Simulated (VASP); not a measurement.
A run of VASP 6.6.1:

File INCAR:

```
SYSTEM = TaN
  PREC = Accurate
  ENCUT = 600
  EDIFF = 1E-6
  ISMEAR = -1
  SIGMA = 0.5
  LREAL = .False.
  LASPH = .True.
  NELM = 120
  ALGO = Normal
  ISIF = 2
  LWAVE = .False.
  LCHARG = .True.
  GGA = PE
  LELF = .True.
  LVHAR = .True.
  NBANDS = 15
  GGA_COMPAT = .False.
```

Contents of KPOINTS:

```
Automatic mesh
0
Gamma
  15 15 15
  0 0 0
```

POSCAR

```
TaN
1.0
    0.0000000000      2.2170902744      2.2170902744
    2.2170902744      0.0000000000      2.2170902744
    2.2170902744      2.2170902744      0.0000000000
Ta N
1 1
Direct
    0.5000000000      0.5000000000      0.5000000000
    0.0000000000      0.0000000000      0.0000000000
```

Potentials or basis: VASP PAW PBE potentials, release 64 (Ta_pv, N).

The run is started by

```sh
$ cat potpaw_PBE.64/Ta_pv/POTCAR potpaw_PBE.64/N/POTCAR > POTCAR
$ mpirun -np 1 vasp_std > vasp.out
```

Hardware: 1 thread of Intel(R) Xeon(R) Processor (Emerald Rapids) (shared host).

How long does it take, and how much memory?

Run time: 56 s on 1 thread of Intel(R) Xeon(R) Processor (Emerald Rapids), with other jobs on the host, peak memory 0.19 GiB. Counts: scf iterations 12, k points 120.
